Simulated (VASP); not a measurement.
# InAs (F-43m) in VASP: a series of runs

Runs on InAs. Level: LDA. Tasks: single point.

Program: VASP 6.6.1. These are calculated values, not measurements. Logs are shortened: lines on timing, memory, paths and dates and some standing lists are left out, and cuts for length are marked.

### 1 The cell of the first run

Symmetry: F-43m, No. 216, cubic system. The conventional cell has a = 6.086 Å, b = 6.086 Å, c = 6.086 Å, α = 90.00°, β = 90.00°, γ = 90.00°. Within 3.5 Å of In (site symmetry -43m) lie 4 As at 2.64 Å. As (site symmetry -43m) has 4 In at 2.64 Å within 3.5 Å.

### 2 Single point, LDA (28.17 Å³/atom)

File INCAR:

```
SYSTEM = InAs
ALGO     = Normal         ! electronic algorithm
EDIFF    = 1E-6           ! SCF threshold, eV
ENCUT    = 500            ! plane-wave cutoff, eV
GGA      = CA             ! functional
GGA_COMPAT= .False.      
ISIF     = 2              ! what is computed and relaxed
ISMEAR   = 0              ! smearing method
LASPH    = .True.         ! aspherical terms in the spheres
LCHARG   = .True.         ! write CHGCAR
LELF     = .True.         ! ELF
LREAL    = .False.        ! projectors in reciprocal space
LVHAR    = .True.       
LWAVE    = .False.        ! write WAVECAR
NBANDS   = 16             ! bands
NELM     = 120            ! most SCF steps
PREC     = Accurate       ! precision mode
SIGMA    = 0.1            ! smearing width, eV
```

File KPOINTS:

```
k-points
0
Gamma
  12 12 12
  0 0 0
```

File POSCAR:

```
InAs
1.0
    0.0000000000      3.0427999115      3.0427999115
    3.0427999115      0.0000000000      3.0427999115
    3.0427999115      3.0427999115      0.0000000000
In As
1 1
Direct
    0.2500000000      0.2500000000      0.2500000000
    0.0000000000      0.0000000000      0.0000000000
```

Potentials or basis: VASP PAW LDA potentials, release 64 (In_d, As).

Run with:

```sh
> cat potpaw_LDA.64/In_d/POTCAR potpaw_LDA.64/As/POTCAR > POTCAR
> mpirun -np 1 vasp_std > vasp.out
```

OUTCAR:

```text
SYSTEM = InAs
   EDIFF = 1E-6
   ENCUT = 500
   GGA = CA
   ISIF = 2
   ISMEAR = 0
   LASPH = .True.
   LREAL = .False.
   NELM = 120
   PREC = Accurate

 ion  position               nearest neighbor table
   1  0.250  0.250  0.250-   2 2.64   2 2.64   2 2.64   2 2.64
   2  0.000  0.000  0.000-   1 2.64   1 2.64   1 2.64   1 2.64

  LATTYP: Found a face centered cubic cell.
 ALAT       =     6.0855998230

  Lattice vectors:

 A1 = (   0.0000000000,   3.0427999115,   3.0427999115)
 A2 = (   3.0427999115,   0.0000000000,   3.0427999115)
 A3 = (   3.0427999115,   3.0427999115,   0.0000000000)

Analysis of symmetry for initial positions (statically):
=====================================================================
 Subroutine PRICEL returns:
 Original cell was already a primitive cell.

 Routine SETGRP: Setting up the symmetry group for a
 face centered cubic supercell.

 Subroutine GETGRP returns: Found 24 space group operations
 (whereof 24 operations were pure point group operations)
 out of a pool of 48 trial point group operations.

The static configuration has the point symmetry T_d .

Analysis of symmetry for dynamics (positions and initial velocities):
=====================================================================
 Subroutine PRICEL returns:
 Original cell was already a primitive cell.

 Routine SETGRP: Setting up the symmetry group for a
 face centered cubic supercell.

 Subroutine GETGRP returns: Found 24 space group operations
 (whereof 24 operations were pure point group operations)
 out of a pool of 48 trial point group operations.

The dynamic configuration has the point symmetry T_d .

 Subroutine INISYM returns: Found 24 space group operations
 (whereof 24 operations are pure point group operations),
 and found     1 'primitive' translations

----------------------------------------------------------------------------------------

                                     Primitive cell

  volume of cell :      56.3443

  direct lattice vectors                    reciprocal lattice vectors
     0.000000000  3.042799911  3.042799911    -0.164322339  0.164322339  0.164322339
     3.042799911  0.000000000  3.042799911     0.164322339 -0.164322339  0.164322339
     3.042799911  3.042799911  0.000000000     0.164322339  0.164322339 -0.164322339

  length of vectors
     4.303168902  4.303168902  4.303168902     0.284614641  0.284614641  0.284614641

  position of ions in fractional coordinates (direct lattice)
     0.250000000  0.250000000  0.250000000
     0.000000000  0.000000000  0.000000000

  ion indices of the primitive-cell ions
   primitive index   ion index
                 1           1
                 2           2

----------------------------------------------------------------------------------------

 KPOINTS: k-points

Automatic generation of k-mesh.
 Grid dimensions read from file:
 generate k-points for:   12   12   12

 Generating k-lattice:

  Cartesian coordinates                     Fractional coordinates (reciprocal lattice)
    -0.013693528  0.013693528  0.013693528     0.083333333  0.000000000  0.000000000
     0.013693528 -0.013693528  0.013693528     0.000000000  0.083333333  0.000000000
     0.013693528  0.013693528 -0.013693528     0.000000000  0.000000000  0.083333333

  Length of vectors
     0.023717887  0.023717887  0.023717887

  Shift w.r.t. Gamma in fractional coordinates (k-lattice)
     0.000000000  0.000000000  0.000000000

 Subroutine IBZKPT returns following result:
 ===========================================

 Found     72 irreducible k-points:

 Following reciprocal coordinates:
            Coordinates               Weight
  0.000000  0.000000  0.000000      1.000000
  0.083333  0.000000  0.000000      8.000000
  0.166667  0.000000  0.000000      8.000000
  0.250000  0.000000  0.000000      8.000000
  0.333333  0.000000  0.000000      8.000000
  0.416667  0.000000  0.000000      8.000000
[... 16 lines left out ...]
  0.500000  0.166667  0.000000     24.000000
 -0.416667  0.166667  0.000000     24.000000
 [... further k-points ...]
   k-points           NKPTS =     72   k-points in BZ     NKDIM =     72   number of bands    NBANDS=     16
   number of dos      NEDOS =    301   number of ions     NIONS =      2
   total plane-waves  NPLWV =  32768
   dimension x,y,z NGX =    32 NGY =   32 NGZ =   32
   dimension x,y,z NGXF=    64 NGYF=   64 NGZF=   64
   ions per type =               1   1
   NGX,Y,Z   is equivalent  to a cutoff of  12.36, 12.36, 12.36 a.u.
   NGXF,Y,Z  is equivalent  to a cutoff of  24.73, 24.73, 24.73 a.u.
 SYSTEM =  InAs
   PREC   = accura    normal or accurate (medium, high low for compatibility)
   ISTART =      0    job   : 0-new  1-cont  2-samecut
   ICHARG =      2    charge: 1-file 2-atom 10-const
   ISPIN  =      1    spin polarized calculation?
   LNONCOLLINEAR =      F non collinear calculations
   LSORBIT =      F    spin-orbit coupling
   LASPH  =      T    aspherical Exc in radial PAW
   ENCUT  =  500.0 eV  36.75 Ry    6.06 a.u.   7.85  7.85  7.85*2*pi/ulx,y,z
   NELM   =    120;   NELMIN=  2; NELMDL= -5     # of ELM steps
   EDIFF  = 0.1E-05   stopping-criterion for ELM
   LREAL  =      F    real-space projection
   EDIFFG = 0.1E-04   stopping-criterion for IOM
   NSW    =      0    number of steps for IOM
   IBRION =     -1    ionic relax: 0-MD 1-quasi-New 2-CG
   NFREE  =      0    steps in history (QN), initial steepest desc. (CG)
   ISIF   =      2    stress and relaxation
   ISYM   =      2    0-nonsym 1-usesym 2-fastsym
   POTIM  = 0.5000    time-step for ionic-motion
   TEBEG  =    0.0;   TEEND  =   0.0 temperature during run
   PSTRESS=    0.0 pullay stress
   NELECT =      18.0000    total number of electrons
   NUPDOWN=      -1.0000    fix difference up-down
   EMIN   =  10.00;   EMAX   =-10.00  energy-range for DOS
   EFERMI =   0.00;   METHOD = LEGACY
   ISMEAR =     0;   SIGMA  =   0.10  broadening in eV -4-tet -1-fermi 0-gaus
   EFERMI_NEDOS =   21; number of points for ismear=-14 and -15
   IALGO  =     38    algorithm
   IMIX   =      4    mixing-type and parameters
     AMIX     =   0.40;   BMIX     =  1.00
     AMIX_MAG =   1.60;   BMIX_MAG =  1.00
  volume/ion in A,a.u.               =      28.17       190.12
  Fermi-wavevector in a.u.,A,eV,Ry     =   1.119134  2.114857 17.040780  1.252462
  Thomas-Fermi vector in A             =   2.255771
   LORBIT       =      0    0 simple, 1 ext, 2 COOP (PROOUT), +10 PAW based schemes
   GGA     = CA    functional components
   LHFCALC =     F    Hartree Fock is set to
   AEXX    =    0.0000 exact exchange contribution
   IVDW    =     0    specifies the selected vdW correction
   LEPSILON=     F    determine dielectric tensor
   LRPA    =     F    only Hartree local field effects (RPA)
 non-spin polarized calculation
 Gauss-broadening in eV      SIGMA  =   0.10
  energy-cutoff  :      500.00
  volume of cell :       56.34
 maximum number of plane-waves:      1459
   NGX = 15   NGY = 15   NGZ = 15

 number of electron      17.9999992 magnetization

 Free energy of the ion-electron system (eV)
  ---------------------------------------------------
  ext. energy  EPLUGINS =         0.00000000
  ---------------------------------------------------
  free energy    TOTEN  =        -9.02296272 eV

  energy without entropy =       -9.02281026  energy(sigma->0) =       -9.02288649

 E-fermi :   4.2029     XC(G=0):  -9.3313

 val. band max:        4.1427954639   @ k =   0.0000   0.0000   0.0000
 cond. band min:       4.8036875632   @ k =   0.0833   0.0000   0.0000
 fundamental gap:      0.6608920993
 Fermi energy:         4.2028723508

 k-point     1 :       0.0000    0.0000    0.0000
  band No.  band energies     occupation
      1     -10.1735      2.00000
      2     -10.1735      2.00000
      3     -10.1735      2.00000
      4     -10.0528      2.00000
      5     -10.0528      2.00000
      6      -7.6498      2.00000
[... 8 lines left out ...]
     15      13.8097      0.00000
     16      13.8097      0.00000

 k-point     2 :       0.0833    0.0000    0.0000
  band No.  band energies     occupation
      1     -10.1824      2.00000
      2     -10.1710      2.00000
      3     -10.1710      2.00000
      4     -10.0528      2.00000
      5     -10.0528      2.00000
      6      -7.5792      2.00000
[... 8 lines left out ...]
     15      13.1959      0.00000
     16      13.1959      0.00000

 k-point     3 :       0.1667    0.0000    0.0000
  band No.  band energies     occupation
      1     -10.2060      2.00000
      2     -10.1642      2.00000
      3     -10.1642      2.00000
      4     -10.0527      2.00000
      5     -10.0527      2.00000
      6      -7.3753      2.00000
[... 8 lines left out ...]
     15      12.6877      0.00000
     16      12.6877      0.00000

 k-point     4 :       0.2500    0.0000    0.0000
  band No.  band energies     occupation
      1     -10.2363      2.00000
      2     -10.1560      2.00000
      3     -10.1560      2.00000
      4     -10.0516      2.00000
      5     -10.0516      2.00000
      6      -7.0634      2.00000
[... 8 lines left out ...]
     15      12.6443      0.00000
     16      12.6443      0.00000
[... 324 lines left out ...]
 k-point    22 :       0.4167    0.1667    0.0000
  band No.  band energies     occupation
      1     -10.2908      2.00000
      2     -10.1382      2.00000
      3     -10.1323      2.00000
      4     -10.0616      2.00000
      5     -10.0418      2.00000
      6      -6.3853      2.00000
[... 8 lines left out ...]
     15      14.0706      0.00000
     16      14.8295      0.00000

 k-point    23 :       0.5000    0.1667    0.0000
  band No.  band energies     occupation
      1     -10.3011      2.00000
      2     -10.1372      2.00000
      3     -10.1305      2.00000
      4     -10.0569      2.00000
      5     -10.0430      2.00000
      6      -6.1242      2.00000
[... 8 lines left out ...]
     15      14.3447      0.00000
     16      14.8867      0.00000

 k-point    24 :      -0.4167    0.1667    0.0000
  band No.  band energies     occupation
      1     -10.3009      2.00000
      2     -10.1376      2.00000
      3     -10.1320      2.00000
      4     -10.0523      2.00000
      5     -10.0470      2.00000
      6      -6.0834      2.00000
[... 8 lines left out ...]
     15      13.7351      0.00000
     16      14.0948      0.00000

 [... further k-points ...]

------------------------ aborting loop because EDIFF is reached ----------------------------------------

  FORCE on cell =-STRESS in cart. coord.  units (eV):
  Direction    XX          YY          ZZ          XY          YZ          ZX
  --------------------------------------------------------------------------------------
  -------------------------------------------------------------------------------------
  Total       -0.5368426     -0.5368426     -0.5368426     -0.0000000     -0.0000000      0.0000000
  in kB      -15.2653725    -15.2653725    -15.2653725     -0.0000000     -0.0000000      0.0000000
  external PRESSURE =     -15.2653725 kB  Pullay stress =       0.0000000 kB

 VOLUME and BASIS-vectors are now :
 -----------------------------------------------------------------------------
  energy-cutoff  :      500.00
  volume of cell :       56.34
      direct lattice vectors                 reciprocal lattice vectors
     0.000000000  3.042799911  3.042799911    -0.164322339  0.164322339  0.164322339
     3.042799911  0.000000000  3.042799911     0.164322339 -0.164322339  0.164322339
     3.042799911  3.042799911  0.000000000     0.164322339  0.164322339 -0.164322339

 POSITION                                       TOTAL-FORCE (eV/Angst)
 -----------------------------------------------------------------------------------
      1.52140      1.52140      1.52140         0.000000     -0.000000      0.000000
      0.00000      0.00000      0.00000        -0.000000      0.000000     -0.000000
 -----------------------------------------------------------------------------------
    total drift:                                0.000000      0.000000      0.000000

  FREE ENERGIE OF THE ION-ELECTRON SYSTEM (eV)
  ---------------------------------------------------
  free  energy   TOTEN  =        -9.0229627230 eV

  energy  without entropy=       -9.0228102596  energy(sigma->0) =       -9.02288649
```

Wall time 57 s (1 thread of Intel Xeon 8481C, shared host); peak memory 0.19 GiB.

Results:

| Item | Value |
| --- | --- |
| Free energy | -9.0230 eV |
| Pressure | -1.5 GPa |
| Band gap on the k mesh | zero (filled and empty bands touch) |

Levels at points of the mesh, in eV from the Fermi level:
```tsv
k point	band 5	band 6	band 7	band 8	band 9	band 10	band 11	band 12	band 13	band 14
(0.00, 0.00, 0.00)	-14.26	-11.85	-0.55	-0.06	-0.06	-0.06	3.75	3.75	3.75	7.15
(0.50, 0.00, 0.00)	-14.25	-10.43	-5.80	-1.03	-1.03	0.71	4.54	4.54	6.60	8.69
(0.50, 0.50, 0.00)	-14.23	-9.91	-5.89	-2.34	-2.34	1.39	1.89	8.82	8.94	8.94
```

Caveat: semilocal functionals underestimate gaps, and a narrow one can read as zero; spin-orbit coupling is left out, which moves the levels of the heavy elements.

### 3 Single point, LDA (25.71 Å³/atom)

This run uses another cell than the first one, of 25.71 Å³/atom.

INCAR is that of step 2.

KPOINTS is that of step 2.

File POSCAR:

```
InAs
1.0
    0.0000000000      2.9514602456      2.9514602456
    2.9514602456      0.0000000000      2.9514602456
    2.9514602456      2.9514602456      0.0000000000
In As
1 1
Direct
    0.2500000000      0.2500000000      0.2500000000
    0.0000000000      0.0000000000      0.0000000000
```

Potentials or basis: VASP PAW LDA potentials, release 64 (In_d, As).

Run with:

```sh
> cat potpaw_LDA.64/In_d/POTCAR potpaw_LDA.64/As/POTCAR > POTCAR
> mpirun -np 1 vasp_std > vasp.out
```

Run time: 61 s. Hardware: 1 thread of Intel Xeon 8481C, shared host; peak memory 0.19 GiB.

Results (log left out):

```
Free energy            : -8.9836 eV
Pressure               : 4.5 GPa
Band gap on the k mesh : zero (filled and empty bands touch)
```

Levels at points of the mesh, in eV from the Fermi level:
```tsv
k point	band 6	band 7	band 8	band 9	band 10	band 11	band 12	band 13
(0.00, 0.00, 0.00)	-12.47	-0.08	-0.06	-0.06	-0.06	3.79	3.79	3.79
(0.50, 0.00, 0.00)	-10.74	-6.29	-1.17	-1.17	0.91	4.59	4.59	6.69
(0.50, 0.50, 0.00)	-10.12	-6.30	-2.66	-2.66	1.24	1.90	9.43	9.59
```

Caveat: the cell stands under pressure; semilocal functionals underestimate gaps, and a narrow one can read as zero; spin-orbit coupling is left out, which moves the levels of the heavy elements.

The gap in the log of VASP goes by the Fermi energy; the results here count the filled bands.